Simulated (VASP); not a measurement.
InP, 2 atoms in the cell. It takes space group R3m (No. 160, trigonal). Conventional cell: a = 4.052 Å, b = 4.052 Å, c = 10.418 Å, α = 90.00°, β = 90.00°, γ = 120.00°. Within 3.3 Å of In (site symmetry 3m) lie 4 P at 2.52 to 2.55 Å. P (site symmetry 3m) has 4 In at 2.52 to 2.55 Å within 3.3 Å.  This cell differs from its parent crystal: epitaxial 111 strain -3.0%.

| Item | Value |
| --- | --- |
| Program | VASP 6.6.1 |
| Task | single point |
| Functional | PBE |
| Potentials or basis | VASP PAW PBE potentials, release 64 (In_d, P) |
| Cutoff | 520 eV |
| k mesh | 8 × 8 × 8 |
| Occupations | fermi-dirac, width 0.02 eV |
| Spin | no spin polarisation |
| Dipole correction | no |
| Further INCAR settings | ALGO = Normal; EDIFF = 1e-06; NBANDS = 16 |

Potentials or basis: VASP PAW PBE potentials, release 64 (In_d, P).

Command:

```sh
$ cat potpaw_PBE.64/In_d/POTCAR potpaw_PBE.64/P/POTCAR > POTCAR
$ mpirun -np 1 vasp_std > vasp.out
```

Hardware: 1 thread of Intel Xeon 8259CL, on a shared host.

Q: Estimate the wall time of this run.

A: Wall time 46 s on 1 thread of Intel Xeon 8259CL, with other jobs on the host, peak memory 0.2 GiB. Counts: scf iterations 12, k points 65.
